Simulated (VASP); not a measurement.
# Hf (Fm-3m) in VASP: a series of runs, part 2 of 3

VASP 6.6.1.

### 4 Electric field gradients, PBE (volume scaled by 1.05)

INCAR

```
SYSTEM = Hf
ALGO = Normal
EDIFF = 1E-8
ENCUT = 520
GGA = PE
ISIF = 2
ISMEAR = -1
LASPH = .TRUE.
LCHARG = .FALSE.
LEFG = .TRUE.
LREAL = .FALSE.
LWAVE = .FALSE.
NBANDS = 11
NELM = 100
PREC = Accurate
SIGMA = 0.05
```

KPOINTS

```
k-points
0
G
  13 13 13
  0 0 0
```

POSCAR

```
Hf
1.0
    0.0000000000      2.2791689209      2.2791689209
    2.2791689209      0.0000000000      2.2791689209
    2.2791689209      2.2791689209      0.0000000000
Hf
1
Direct
    0.0000000000      0.0000000000      0.0000000000
```

Potentials or basis: VASP PAW PBE potentials, release 64 (Hf_pv).

Run with:

```
$ cat potpaw_PBE.64/Hf_pv/POTCAR > POTCAR
$ mpirun -np 1 vasp_std > vasp.out
```

OUTCAR:

```text
SYSTEM = Hf
   EDIFF = 1E-8
   ENCUT = 520
   GGA = PE
   ISIF = 2
   ISMEAR = -1
   LASPH = .TRUE.
   LREAL = .FALSE.
   NELM = 100
   PREC = Accurate

 ion  position               nearest neighbor table
   1  0.000  0.000  0.000-

  LATTYP: Found a face centered cubic cell.
 ALAT       =     4.5583378418

  Lattice vectors:

 A1 = (   0.0000000000,   2.2791689209,   2.2791689209)
 A2 = (   2.2791689209,   0.0000000000,   2.2791689209)
 A3 = (   2.2791689209,   2.2791689209,   0.0000000000)

Analysis of symmetry for initial positions (statically):
=====================================================================
 Subroutine PRICEL returns:
 Original cell was already a primitive cell.

 Routine SETGRP: Setting up the symmetry group for a
 face centered cubic supercell.

 Subroutine GETGRP returns: Found 48 space group operations
 (whereof 48 operations were pure point group operations)
 out of a pool of 48 trial point group operations.

The static configuration has the point symmetry O_h .

Analysis of symmetry for dynamics (positions and initial velocities):
=====================================================================
 Subroutine PRICEL returns:
 Original cell was already a primitive cell.

 Routine SETGRP: Setting up the symmetry group for a
 face centered cubic supercell.

 Subroutine GETGRP returns: Found 48 space group operations
 (whereof 48 operations were pure point group operations)
 out of a pool of 48 trial point group operations.

The dynamic configuration has the point symmetry O_h .

 Subroutine INISYM returns: Found 48 space group operations
 (whereof 48 operations are pure point group operations),
 and found     1 'primitive' translations

----------------------------------------------------------------------------------------

                                     Primitive cell

  volume of cell :      23.6788

  direct lattice vectors                    reciprocal lattice vectors
     0.000000000  2.279168921  2.279168921    -0.219378211  0.219378211  0.219378211
     2.279168921  0.000000000  2.279168921     0.219378211 -0.219378211  0.219378211
     2.279168921  2.279168921  0.000000000     0.219378211  0.219378211 -0.219378211

  length of vectors
     3.223231599  3.223231599  3.223231599     0.379974207  0.379974207  0.379974207

  position of ions in fractional coordinates (direct lattice)
     0.000000000  0.000000000  0.000000000

  ion indices of the primitive-cell ions
   primitive index   ion index
                 1           1

----------------------------------------------------------------------------------------

 KPOINTS: k-points

Automatic generation of k-mesh.
 Grid dimensions read from file:
 generate k-points for:   13   13   13
[... 70 lines left out ...]
   ISIF   =      2    stress and relaxation
   ISYM   =      2    0-nonsym 1-usesym 2-fastsym
   POTIM  = 0.5000    time-step for ionic-motion
   TEBEG  =    0.0;   TEEND  =   0.0 temperature during run
   PSTRESS=    0.0 pullay stress
   NELECT =      10.0000    total number of electrons
   NUPDOWN=      -1.0000    fix difference up-down
   EMIN   =  10.00;   EMAX   =-10.00  energy-range for DOS
   EFERMI =   0.00;   METHOD = LEGACY
   ISMEAR =    -1;   SIGMA  =   0.05  broadening in eV -4-tet -1-fermi 0-gaus
   EFERMI_NEDOS =   21; number of points for ismear=-14 and -15
   IALGO  =     38    algorithm
   IMIX   =      4    mixing-type and parameters
     AMIX     =   0.40;   BMIX     =  1.00
     AMIX_MAG =   1.60;   BMIX_MAG =  1.00
  volume/ion in A,a.u.               =      23.68       159.79
  Fermi-wavevector in a.u.,A,eV,Ry     =   1.228254  2.321064 20.525869  1.508609
  Thomas-Fermi vector in A             =   2.363187
   LORBIT       =      0    0 simple, 1 ext, 2 COOP (PROOUT), +10 PAW based schemes
   GGA     = PE    functional components
   LHFCALC =     F    Hartree Fock is set to
   AEXX    =    0.0000 exact exchange contribution
   IVDW    =     0    specifies the selected vdW correction
   LEPSILON=     F    determine dielectric tensor
   LRPA    =     F    only Hartree local field effects (RPA)
 non-spin polarized calculation
  energy-cutoff  :      520.00
  volume of cell :       23.68
 maximum number of plane-waves:       650
   NGX = 11   NGY = 11   NGZ = 11

 number of electron      10.0000001 magnetization

 Free energy of the ion-electron system (eV)
  ---------------------------------------------------
  ext. energy  EPLUGINS =         0.00000000
  ---------------------------------------------------
  free energy    TOTEN  =        -9.83978063 eV

  energy without entropy =       -9.82625517  energy(sigma->0) =       -9.83301790

 E-fermi :   4.3452     XC(G=0): -11.0306

 val. band max:        4.3286433716   @ k =   0.3077   0.0000   0.0000
 cond. band min:       4.3674679941   @ k =  -0.3846   0.3077   0.1538
 fundamental gap:      0.0388246225
 Fermi energy:         4.3452188036

 k-point     1 :       0.0000    0.0000    0.0000
  band No.  band energies     occupation
      1     -25.8693      2.00000
      2     -25.8693      2.00000
      3     -25.8693      2.00000
      4      -2.6591      2.00000
      5       5.7288      0.00000
      6       5.7288      0.00000
      7       5.7288      0.00000
      8       8.3201      0.00000
      9       8.3201      0.00000
     10      15.4816      0.00000
     11      17.2189      0.00000
[... 309 lines left out ...]
 k-point    24 :       0.4615    0.1538    0.0000
  band No.  band energies     occupation
      1     -26.4524      2.00000
      2     -26.0331      2.00000
      3     -25.9941      2.00000
      4       1.2929      2.00000
      5       3.8864      1.99979
      6       5.0196      0.00000
      7       6.2695      0.00000
      8       9.9843      0.00000
      9      10.3520      0.00000
     10      13.2437      0.00000
     11      16.9274      0.00000

 [... further k-points ...]

------------------------ aborting loop because EDIFF is reached ----------------------------------------

  FORCE on cell =-STRESS in cart. coord.  units (eV):
  Direction    XX          YY          ZZ          XY          YZ          ZX
  --------------------------------------------------------------------------------------
  -------------------------------------------------------------------------------------
  Total       -0.7399010     -0.7399010     -0.7399010      0.0000000      0.0000000      0.0000000
  in kB      -50.0639010    -50.0639010    -50.0639010      0.0000000      0.0000000      0.0000000
  external PRESSURE =     -50.0639010 kB  Pullay stress =       0.0000000 kB

 VOLUME and BASIS-vectors are now :
 -----------------------------------------------------------------------------
  energy-cutoff  :      520.00
  volume of cell :       23.68
      direct lattice vectors                 reciprocal lattice vectors
     0.000000000  2.279168921  2.279168921    -0.219378211  0.219378211  0.219378211
     2.279168921  0.000000000  2.279168921     0.219378211 -0.219378211  0.219378211
     2.279168921  2.279168921  0.000000000     0.219378211  0.219378211 -0.219378211

 POSITION                                       TOTAL-FORCE (eV/Angst)
 -----------------------------------------------------------------------------------
      0.00000      0.00000      0.00000         0.000000     -0.000000      0.000000
 -----------------------------------------------------------------------------------
    total drift:                               -0.000000      0.000000      0.000000

  FREE ENERGIE OF THE ION-ELECTRON SYSTEM (eV)
  ---------------------------------------------------
  free  energy   TOTEN  =        -9.8397806268 eV

  energy  without entropy=       -9.8262551710  energy(sigma->0) =       -9.83301790

 Electric field gradients (V/A^2)
---------------------------------------------------------------------
 ion       V_xx      V_yy      V_zz      V_xy      V_xz      V_yz
---------------------------------------------------------------------
   1      -0.000    -0.000     0.000    -0.000    -0.000    -0.000
---------------------------------------------------------------------

 Electric field gradients after diagonalization (V/A^2)
 (convention: |V_zz| > |V_xx| > |V_yy|)
----------------------------------------------------------------------
 ion       V_xx      V_yy      V_zz     asymmetry (V_yy - V_xx)/ V_zz
----------------------------------------------------------------------
   1       0.000     0.000    -0.001       0.000
----------------------------------------------------------------------

           NMR quadrupolar parameters

 Cq : quadrupolar parameter    Cq=e*Q*V_zz/h
 eta: asymmetry parameters     (V_yy - V_xx)/ V_zz
 Q  : nuclear electric quadrupole moment in mb (millibarn)
----------------------------------------------------------------------
 ion       Cq(MHz)       eta       Q (mb)
----------------------------------------------------------------------
   1      -0.000       0.000       1.000
----------------------------------------------------------------------
```

It took 13 s on 1 thread of Intel Xeon Platinum 8488C (Sapphire Rapids), shared host; peak memory 0.15 GiB.

Results:

| Property | Result |
| --- | --- |
| Free energy | -9.8398 eV |
| Pressure | -5.0 GPa |
| Band gap on the k mesh | zero (band 5 reaches 5.73 eV, above the bottom of band 6 at 3.84 eV) |

Caveat: without QUAD_EFG the Cq values of the log hold for a quadrupole moment of 1 mb, not for the nuclei; spin-orbit coupling is left out, which moves the levels of the heavy elements.

### 5 Density of states, PBE

POSCAR

```
Hf
1.0
    0.0000000000      2.2424017025      2.2424017025
    2.2424017025      0.0000000000      2.2424017025
    2.2424017025      2.2424017025      0.0000000000
Hf
1
Direct
    0.0000000000      0.0000000000      0.0000000000
```

INCAR.step1

```
ALGO = Normal
EDIFF = 1E-7
ENCUT = 520
GGA = PE
ISIF = 2
ISMEAR = -1
LASPH = True
LCHARG = True
LMAXMIX = 4
LREAL = False
LWAVE = False
NBANDS = 11
NELM = 80
PREC = Accurate
SIGMA = 0.05
```

KPOINTS.step1

```
k-points
0
Gamma
  13 13 13
```

INCAR.step2

```
ALGO = Normal
EDIFF = 1E-7
ENCUT = 520
GGA = PE
ICHARG = 11
ISIF = 2
ISMEAR = -5
LASPH = True
LCHARG = False
LMAXMIX = 4
LORBIT = 11
LREAL = False
LWAVE = False
NEDOS = 2001
NELM = 80
PREC = Accurate
SIGMA = 0.05
```

KPOINTS.step2

```
k-points
0
Gamma
  20 20 20
```

Potentials or basis: VASP PAW PBE potentials, release 64 (Hf_pv).

Run with:

```
$ cat potpaw_PBE.64/Hf_pv/POTCAR > POTCAR
$ cp INCAR.step1 INCAR
$ cp KPOINTS.step1 KPOINTS
$ mpirun -np 1 vasp_std > vasp.out
$ cp INCAR.step2 INCAR
$ cp KPOINTS.step2 KPOINTS
$ mpirun -np 1 vasp_std > vasp.out
```

OUTCAR:

```text
EDIFF = 1E-7
   ENCUT = 520
   GGA = PE
   ICHARG = 11
   ISIF = 2
   ISMEAR = -5
   LASPH = True
   LORBIT = 11
   LREAL = False
   NELM = 80
   PREC = Accurate

 ion  position               nearest neighbor table
   1  0.000  0.000  0.000-

  LATTYP: Found a face centered cubic cell.
 ALAT       =     4.4848034050

  Lattice vectors:

 A1 = (   0.0000000000,   2.2424017025,   2.2424017025)
 A2 = (   2.2424017025,   0.0000000000,   2.2424017025)
 A3 = (   2.2424017025,   2.2424017025,   0.0000000000)

Analysis of symmetry for initial positions (statically):
[... 465 lines left out ...]
      9      10.4164      0.00000

 [... further k-points ...]
[... 5 lines left out ...]
  --------------------------------------------------------------------------------------
  -------------------------------------------------------------------------------------
  Total       -0.0774747     -0.0774747     -0.0774747     -0.0000000     -0.0000000     -0.0000000
  in kB       -5.5042754     -5.5042754     -5.5042754     -0.0000000     -0.0000000     -0.0000000
  external PRESSURE =      -5.5042754 kB  Pullay stress =       0.0000000 kB

 VOLUME and BASIS-vectors are now :
 -----------------------------------------------------------------------------
  energy-cutoff  :      520.00
  volume of cell :       22.55
      direct lattice vectors                 reciprocal lattice vectors
     0.000000000  2.242401703  2.242401703    -0.222975214  0.222975214  0.222975214
     2.242401703  0.000000000  2.242401703     0.222975214 -0.222975214  0.222975214
     2.242401703  2.242401703  0.000000000     0.222975214  0.222975214 -0.222975214

 POSITION                                       TOTAL-FORCE (eV/Angst)
 -----------------------------------------------------------------------------------
      0.00000      0.00000      0.00000         0.000000      0.000000      0.000000
 -----------------------------------------------------------------------------------
    total drift:                               -0.000000     -0.000000      0.000000

  FREE ENERGIE OF THE ION-ELECTRON SYSTEM (eV)
  ---------------------------------------------------
  free  energy   TOTEN  =        -9.8528325711 eV

  energy  without entropy=       -9.8528325711  energy(sigma->0) =       -9.85283257

 total charge

# of ion       s       p       d       tot
------------------------------------------
    1        0.388   6.385   1.543   8.315
```

OUTCAR.step1:

```text
EDIFF = 1E-7
   ENCUT = 520
   GGA = PE
   ISIF = 2
   ISMEAR = -1
   LASPH = True
[... 552 lines left out ...]

 POSITION                                       TOTAL-FORCE (eV/Angst)
 -----------------------------------------------------------------------------------
      0.00000      0.00000      0.00000         0.000000      0.000000      0.000000
 -----------------------------------------------------------------------------------
    total drift:                                0.000000      0.000000      0.000000

  FREE ENERGIE OF THE ION-ELECTRON SYSTEM (eV)
  ---------------------------------------------------
  free  energy   TOTEN  =        -9.8593416606 eV

  energy  without entropy=       -9.8471805418  energy(sigma->0) =       -9.85326110
```

Wall time 29 s (1 thread of Intel Xeon Platinum 8488C (Sapphire Rapids), shared host); peak memory 0.18 GiB.

What came out:

```yaml
Valence_electrons_inside_the_program's_atomic_spheres: Hf 8.31
```

Levels at points of the mesh, in eV from the Fermi level:
```
           k point  band 1  band 2  band 3  band 4  band 5  band 6  band 7  band 8  band 9
(0.00, 0.00, 0.00)  -30.05  -30.05  -30.05   -7.19    1.40    1.40    1.40    4.16    4.16
(0.50, 0.00, 0.00)  -30.83  -30.15  -30.15   -3.61    0.55    1.18    1.18    6.25    6.25
(0.50, 0.50, 0.00)  -30.78  -30.33  -30.33   -3.22   -2.10    2.48    6.26    6.86    6.86
```

Caveat: spin-orbit coupling is left out, which moves the levels of the heavy elements; tetrahedron occupations give inexact forces and stress in metals.

(Continued in part 3 of 3.)
